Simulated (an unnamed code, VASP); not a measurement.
# Nb: VASP beside the unnamed code

```xyz
1
Lattice="0.0000 2.1072 2.1072 2.1072 0.0000 2.1072 2.1072 2.1072 0.0000" Properties=species:S:1:pos:R:3 pbc="T T T"
Nb    0.0000    0.0000    0.0000
```

Alike in both runs: functional PBE; k mesh 8 × 8 × 8; occupations gaussian, width 0.1 eV; no spin polarisation.

The unnamed code relaxed the structure, and its values are those at the end. VASP's run is a single point on that final structure, the one shown.

|  | VASP | unnamed code |
| --- | --- | --- |
| version | VASP 6.6.1 | unnamed code |
| potentials or method | VASP PAW PBE potentials, release 64 (Nb_sv), cutoff 500 eV | scalar-relativistic, plane waves, PAW |
| valence electrons in the cell | 13 | 13 |

|  | VASP | unnamed code | unnamed code less VASP |
| --- | --- | --- | --- |
| gap on the k mesh at the Fermi level (eV) | none | none | - |
| pressure (GPa) | -0.4 | 0.0 | +0.34 |

A gap of «none» marks a metal or a gap that the smearing closes.

How long it took:

|  | VASP | unnamed code |
| --- | --- | --- |
| wall time | not given | 1.7 s |
| run on | 1 core | 2 threads |
| processor | Intel Xeon Platinum 8259CL (Skylake/Cascade Lake) | Arm Neoverse V2 |
| launch command | `mpirun -np 1 vasp_std > vasp.out` | `dft run input.yaml --threads 2 --pin off --max-ram 5120MiB --backend cpu --events-out ev --progress --plain --runs-dir out` |

Each time is that of a single run on a host shared with other jobs, which can slow it. The unnamed code's time covers its whole relaxation, of 6 steps. The unnamed code was a development build. These times show the scale of the cost.
